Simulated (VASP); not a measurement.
Here is a VASP 6.6.1 calculation.

POSCAR

```
MnO
1.0
    0.0000000000      2.2239077028      2.2239077028
    2.2239077028      0.0000000000      2.2239077028
    2.2239077028      2.2239077028      0.0000000000
Mn O
1 1
Direct
    0.0000000000      0.0000000000      0.0000000000
    0.5000000000      0.5000000000      0.5000000000
```

The input INCAR.step1:

```
PREC = Accurate ; ENCUT = 600
EDIFF = 1E-5 ; ISMEAR = -1
SIGMA = 0.05 ; LREAL = False
LASPH = True ; NELM = 150
ALGO = Normal ; LWAVE = True
LCHARG = False ; ISPIN = 2
MAGMOM = 4 0 ; LORBIT = 11
LMAXMIX = 4 ; GGA = PE
NBANDS = 20 ; KPAR = 4
```

Contents of INCAR.step2:

```
PREC = Accurate ; ENCUT = 600
EDIFF = 1E-6 ; ISMEAR = -1
SIGMA = 0.05 ; LREAL = False
LASPH = True ; NELM = 150
ALGO = Normal ; ISIF = 3
LWAVE = False ; LCHARG = False
ISPIN = 2 ; MAGMOM = 4 0
LORBIT = 11 ; LMAXMIX = 4
GGA = PE ; LHFCALC = True
HFSCREEN = 0.2079 ; PRECFOCK = Normal
IBRION = 2 ; NSW = 60
EDIFFG = -0.01 ; ISTART = 1
KPAR = 4
```

KPOINTS

```
Automatic mesh
0
Gamma
  5 5 5
```

Potentials or basis: VASP PAW PBE potentials, release 64 (Mn_pv, O).

Command:

```bash
$ cat potpaw_PBE.64/Mn_pv/POTCAR potpaw_PBE.64/O/POTCAR > POTCAR
$ cp INCAR.step1 INCAR
$ mpirun -np 4 vasp_std > vasp.out
$ cp INCAR.step2 INCAR
$ mpirun -np 4 vasp_std > vasp.out
```

**Question.** Estimate the band gap on the k mesh.

**Answer.** 1.43 eV (least direct gap 3.99 eV).

**Question.** What does it give for the net moment?

**Answer.** 5.00 μB per cell.

**Question.** Predict the space group after relaxing (to 0.1 Å).

**Answer.** Fm-3m (No. 225).

Final structure:
```xyz
2
Lattice="0.0000 2.2290 2.2290 2.2290 0.0000 2.2290 2.2290 2.2290 0.0000" Properties=species:S:1:pos:R:3 pbc="T T T"
Mn    0.0000    0.0000    0.0000
O     2.2290    2.2290    2.2290
```

Caveat: the k points lie up to 0.49 Å⁻¹ apart in the final cell; an odd mesh through Γ misses points on the zone boundary, where band edges can lie; a cell with one magnetic atom can't hold antiferromagnetic order, which such compounds often take.

The HSE06 cell relaxation behind this (2 atoms in its input) took 26 min (wall time) on 4 MPI ranks of virtual AMD Turin. The host was shared, so the time is rough.
